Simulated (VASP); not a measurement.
# Co (P6_3/mmc) in VASP: notebook

Runs on Co. Level: PBE. Tasks: single point.

Program: VASP 6.6.1. These are calculated values, not measurements. Logs are shortened: lines on timing, memory, paths and dates and some standing lists are left out, and cuts for length are marked.

## 1. The cell of the first run

Symmetry: P6_3/mmc, No. 194, hexagonal system. The conventional cell has a = 2.489 Å, b = 2.489 Å, c = 4.062 Å, α = 90.00°, β = 90.00°, γ = 120.00°. Co (site symmetry -6m2) has 12 Co at 2.49 Å within 3.3 Å.

## 2. Single point, PBE, collinear spin, ferromagnetic start (10.89 Å³/atom)

INCAR reads:

```
PREC = Accurate
ENCUT = 520
EDIFF = 1E-6
ISMEAR = -1
SIGMA = 0.05
LREAL = False
LASPH = True
NELM = 150
ALGO = Normal
ISIF = 2
LWAVE = False
LCHARG = False
ISPIN = 2
MAGMOM = 2 2
LORBIT = 11
LMAXMIX = 4
GGA = PE
NBANDS = 20
```

KPOINTS reads:

```
Automatic mesh
0
Gamma
  21 21 11
```

POSCAR reads:

```
Co
1.0
    2.4885847282      0.0000000000      0.0000000000
   -1.2442923641      2.1551775941      0.0000000000
    0.0000000000      0.0000000000      4.0618542066
Co
2
Direct
    0.3333333333      0.6666666667      0.2500000000
    0.6666666667      0.3333333333      0.7500000000
```

Potentials or basis: VASP PAW PBE potentials, release 64 (Co).

On the command line:

```console
$ cat potpaw_PBE.64/Co/POTCAR > POTCAR
$ mpirun -np 1 vasp_std > vasp.out
```

OUTCAR:

```text
PREC = Accurate
   ENCUT = 520
   EDIFF = 1E-6
   ISMEAR = -1
   LREAL = False
   LASPH = True
   NELM = 150
   ISIF = 2
   ISPIN = 2
   LORBIT = 11
   GGA = PE

 ion  position               nearest neighbor table
   1  0.333  0.667  0.250-   2 2.49   2 2.49   2 2.49   2 2.49   2 2.49   2 2.49
   2  0.667  0.333  0.750-   1 2.49   1 2.49   1 2.49   1 2.49   1 2.49   1 2.49

  LATTYP: Found a hexagonal cell.
 ALAT       =     2.4885847282
 C/A-ratio  =     1.6321944600

  Lattice vectors:

 A1 = (   2.4885847282,   0.0000000000,   0.0000000000)
 A2 = (  -1.2442923641,   2.1551775941,   0.0000000000)
 A3 = (   0.0000000000,   0.0000000000,   4.0618542066)

Analysis of symmetry for initial positions (statically):
=====================================================================
 Subroutine PRICEL returns:
 Original cell was already a primitive cell.

 Routine SETGRP: Setting up the symmetry group for a
 hexagonal supercell.

 Subroutine GETGRP returns: Found 24 space group operations
 (whereof 12 operations were pure point group operations)
 out of a pool of 24 trial point group operations.

The static configuration has the point symmetry D_3d.
 The point group associated with its full space group is D_6h.

Analysis of symmetry for dynamics (positions and initial velocities):
=====================================================================
 Subroutine PRICEL returns:
 Original cell was already a primitive cell.

 Routine SETGRP: Setting up the symmetry group for a
 hexagonal supercell.

 Subroutine GETGRP returns: Found 24 space group operations
 (whereof 12 operations were pure point group operations)
 out of a pool of 24 trial point group operations.

The dynamic configuration has the point symmetry D_3d.
 The point group associated with its full space group is D_6h.

Analysis of structural, dynamic, and magnetic symmetry:
=====================================================================
 Subroutine PRICEL returns:
 Original cell was already a primitive cell.

 Routine SETGRP: Setting up the symmetry group for a
 hexagonal supercell.

 Subroutine GETGRP returns: Found 24 space group operations
 (whereof 12 operations were pure point group operations)
 out of a pool of 24 trial point group operations.

The overall configuration has the point symmetry D_3d.
 The point group associated with its full space group is D_6h.

[... 115 lines left out ...]
   IALGO  =     38    algorithm
   IMIX   =      4    mixing-type and parameters
     AMIX     =   0.40;   BMIX     =  1.00
     AMIX_MAG =   1.60;   BMIX_MAG =  1.00
  volume/ion in A,a.u.               =      10.89        73.51
  Fermi-wavevector in a.u.,A,eV,Ry     =   1.536193  2.902983 32.108230  2.359888
  Thomas-Fermi vector in A             =   2.642876
   LORBIT       =     11    0 simple, 1 ext, 2 COOP (PROOUT), +10 PAW based schemes
   GGA     = PE    functional components
   LHFCALC =     F    Hartree Fock is set to
   AEXX    =    0.0000 exact exchange contribution
   IVDW    =     0    specifies the selected vdW correction
   LEPSILON=     F    determine dielectric tensor
   LRPA    =     F    only Hartree local field effects (RPA)
 spin polarized calculation
  energy-cutoff  :      520.00
  volume of cell :       21.79
 maximum number of plane-waves:       600
 NGX is ok and might be reduce to    20

 number of electron      18.0000004 magnetization       3.2009776

 Free energy of the ion-electron system (eV)
  ---------------------------------------------------
  ext. energy  EPLUGINS =         0.00000000
  ---------------------------------------------------
  free energy    TOTEN  =       -14.07507311 eV

  energy without entropy =      -14.05921397  energy(sigma->0) =      -14.06714354

 E-fermi :  10.2014     XC(G=0): -13.3803

 val. band max:       10.2012127228   @ k =   0.1905  -0.0000   0.1818
 cond. band min:      10.2020841600   @ k =   0.2857   0.1429   0.0000
 fundamental gap:      0.0008714372
 Fermi energy:        10.2013761894

 spin component 1

 k-point     1 :       0.0000    0.0000    0.0000
  band No.  band energies     occupation
      1       1.3170      1.00000
      2       5.0861      1.00000
      3       7.5563      1.00000
      4       7.6276      1.00000
      5       7.6276      1.00000
      6       7.9267      1.00000
[... 541 lines left out ...]
     19      35.2360      0.00000
     20      36.2535      0.00000

 [... further k-points ...]

 spin component 2

 k-point     1 :       0.0000    0.0000    0.0000
  band No.  band energies     occupation
      1       1.3064      1.00000
      2       6.0113      1.00000
      3       9.1674      1.00000
      4       9.2524      1.00000
      5       9.2524      1.00000
      6       9.6031      0.99999
[... 541 lines left out ...]
     19      35.4480      0.00000
     20      36.6637      0.00000

 [... further k-points ...]

------------------------ aborting loop because EDIFF is reached ----------------------------------------

  FORCE on cell =-STRESS in cart. coord.  units (eV):
  Direction    XX          YY          ZZ          XY          YZ          ZX
  --------------------------------------------------------------------------------------
  -------------------------------------------------------------------------------------
  Total       -0.0648226     -0.0648226     -0.4454696      0.0000000     -0.0000000      0.0000000
  in kB       -4.7673493     -4.7673493    -32.7618845      0.0000000     -0.0000000      0.0000000
  external PRESSURE =     -14.0988610 kB  Pullay stress =       0.0000000 kB

 VOLUME and BASIS-vectors are now :
 -----------------------------------------------------------------------------
  energy-cutoff  :      520.00
  volume of cell :       21.79
      direct lattice vectors                 reciprocal lattice vectors
     2.488584728  0.000000000  0.000000000     0.401834821  0.231999442  0.000000000
    -1.244292364  2.155177594  0.000000000     0.000000000  0.463998885  0.000000000
     0.000000000  0.000000000  4.061854207     0.000000000  0.000000000  0.246192982

 POSITION                                       TOTAL-FORCE (eV/Angst)
 -----------------------------------------------------------------------------------
     -0.00000      1.43679      1.01546         0.000000     -0.000000      0.000000
      1.24429      0.71839      3.04639        -0.000000      0.000000      0.000000
 -----------------------------------------------------------------------------------
    total drift:                               -0.000000     -0.000000     -0.000000

  FREE ENERGIE OF THE ION-ELECTRON SYSTEM (eV)
  ---------------------------------------------------
  free  energy   TOTEN  =       -14.0750731092 eV

  energy  without entropy=      -14.0592139720  energy(sigma->0) =      -14.06714354

 total charge

# of ion       s       p       d       tot
------------------------------------------
    1        0.487   0.518   7.260   8.265
    2        0.487   0.518   7.260   8.265
--------------------------------------------------
tot          0.973   1.036  14.521  16.530

 magnetization (x)

# of ion       s       p       d       tot
------------------------------------------
    1       -0.015  -0.055   1.691   1.622
    2       -0.015  -0.055   1.691   1.622
--------------------------------------------------
tot         -0.030  -0.109   3.382   3.243
```

stdout:

```text
POSCAR found type information on POSCAR Co
 POSCAR found :  1 types and       2 ions
 scaLAPACK will be used
 LDA part: xc-table for (Slater+PW92), standard interpolation
 POSCAR, INCAR and KPOINTS ok, starting setup
 FFT: planning ... GRIDC
 FFT: planning ... GRID_SOFT
 FFT: planning ... GRID
 WAVECAR not read
 entering main loop
```

Run time: 3.2 min. Hardware: 1 thread of Intel Xeon Platinum 8259CL at 2.50GHz (Skylake/Cascade Lake), shared host; peak memory 0.28 GiB.

What came out:

```
Free energy                                           : -14.0751 eV
Pressure                                              : -1.4 GPa
Net moment                                            : 3.20 μB per cell
Site moments                                          : Co +1.62 μB
Valence electrons inside the program's atomic spheres : Co 8.27
```

Levels at points of the mesh, in eV from the Fermi level:
Spin up:
```tsv
k point	band 8	band 9	band 10	band 11	band 12	band 13	band 14	band 15
(0.00, 0.00, 0.00)	-1.90	-1.90	-0.84	-0.84	-0.17	6.19	22.07	24.67
```
Spin down:
| k point | band 5 | band 6 | band 7 | band 8 | band 9 | band 10 |
| --- | --- | --- | --- | --- | --- | --- |
| (0.00, 0.00, 0.00) | -0.95 | -0.60 | -0.60 | -0.24 | -0.13 | -0.13 |

## 3. Single point, PBE, collinear spin, ferromagnetic start (z stretched by -2 %, then relaxed in part)

INCAR reads:

```
PREC = Accurate ; ENCUT = 520
EDIFF = 1E-7 ; ISMEAR = -1
SIGMA = 0.05 ; LREAL = False
LASPH = True ; NELM = 150
ALGO = Normal ; ISIF = 2
LWAVE = False ; LCHARG = True
ISPIN = 2 ; MAGMOM = 2 2
LORBIT = 11 ; LMAXMIX = 4
GGA = PE ; LELF = True
LVHAR = True ; NBANDS = 20
```

KPOINTS reads:

```
regular mesh
0
Gamma
  21 21 11
```

POSCAR reads:

```
Co
1.0
    2.5054000000      0.0000000000      0.0000000000
   -1.2527000000      2.1697400466      0.0000000000
    0.0000000000      0.0000000000      4.0075140000
Co
2
Direct
    0.3333333333      0.6666666667      0.2500000000
    0.6666666667      0.3333333333      0.7500000000
```

Potentials or basis: VASP PAW PBE potentials, release 64 (Co).

On the command line:

```console
$ cat potpaw_PBE.64/Co/POTCAR > POTCAR
$ mpirun -np 1 vasp_std > vasp.out
```

Run time: 3.9 min. Hardware: 1 thread of Intel Xeon Platinum 8259CL at 2.50GHz (Skylake/Cascade Lake), shared host; peak memory 0.28 GiB.

The run converged. Its results:

* Free energy: -14.0750 eV
* Pressure: -1.5 GPa
* Net moment: 3.20 μB per cell
* Site moments: Co +1.62 μB
* Valence electrons inside the program's atomic spheres: Co 8.27

Stress tensor (GPa, compression positive):
```
-2.41  0.00  0.00
 0.00 -2.41  0.00
 0.00  0.00  0.44
```

Levels at points of the mesh, in eV from the Fermi level:
Spin up:
```
           k point  band 7  band 8  band 9  band 10  band 11  band 12  band 13  band 14  band 15  band 16
(0.00, 0.00, 0.00)   -2.25   -1.95   -1.95    -0.82    -0.82     0.07     6.49    21.81    24.24    24.24
```
Spin down:
```
           k point  band 5  band 6  band 7  band 8  band 9  band 10
(0.00, 0.00, 0.00)   -0.90   -0.57   -0.57   -0.21   -0.21    -0.01
```

Caveat: the cell differs from its parent crystal (z stretched by -2 %, then relaxed in part).
